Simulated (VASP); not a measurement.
Set up this calculation in VASP 6.6.1, as the native input.

| Quantity | Value |
| --- | --- |
| Task | single point |
| Functional | PBE |
| Potentials or basis | VASP PAW PBE potentials, release 64 (Al, P) |
| Cutoff | 500 eV |
| k mesh | 6 × 6 × 6 |
| Occupations | gaussian, width 0.01 eV |
| Spin | no spin polarisation |
| Dipole correction | no |
| Further INCAR settings | ALGO = Normal; EDIFF = 1e-06; NBANDS = 11 |

The structure of AlP lies in POSCAR:

```
AlP
1.0
    0.0000000000      2.7255000000      2.7255000000
    2.7255000000      0.0000000000      2.7255000000
    2.7255000000      2.7255000000      0.0000000000
Al P
1 1
Direct
    0.0000000000      0.0000000000      0.0000000000
    0.2545863144      0.2545863144      0.2454136856
```

These files were run (other wordings do the same):

INCAR

```
SYSTEM = AlP
  PREC = Accurate
  ENCUT = 500
  EDIFF = 1E-6
  ISMEAR = 0
  SIGMA = 0.01
  LREAL = .FALSE.
  LASPH = .TRUE.
  NELM = 120
  ALGO = Normal
  ISIF = 2
  LWAVE = .FALSE.
  LCHARG = .TRUE.
  GGA = PE
  LELF = .TRUE.
  LVHAR = .TRUE.
  NBANDS = 11
  GGA_COMPAT = .FALSE.
```

KPOINTS

```
Automatic mesh
0
G
  6 6 6
  0 0 0
```

Potentials or basis: VASP PAW PBE potentials, release 64 (Al, P).

Launch:

```bash
$ cat potpaw_PBE.64/Al/POTCAR potpaw_PBE.64/P/POTCAR > POTCAR
$ mpirun -np 1 vasp_std > vasp.out
```

It gave:

The pressure is 2.7 GPa. The largest force is 0.259 eV/Å and the band gap on the k mesh is 1.50 eV, indirect (least direct gap 3.28 eV).

Wall time 13 s on 1 thread of Intel(R) Xeon(R) Platinum 8559C (Emerald Rapids), with other jobs on the host, peak memory 0.15 GiB.
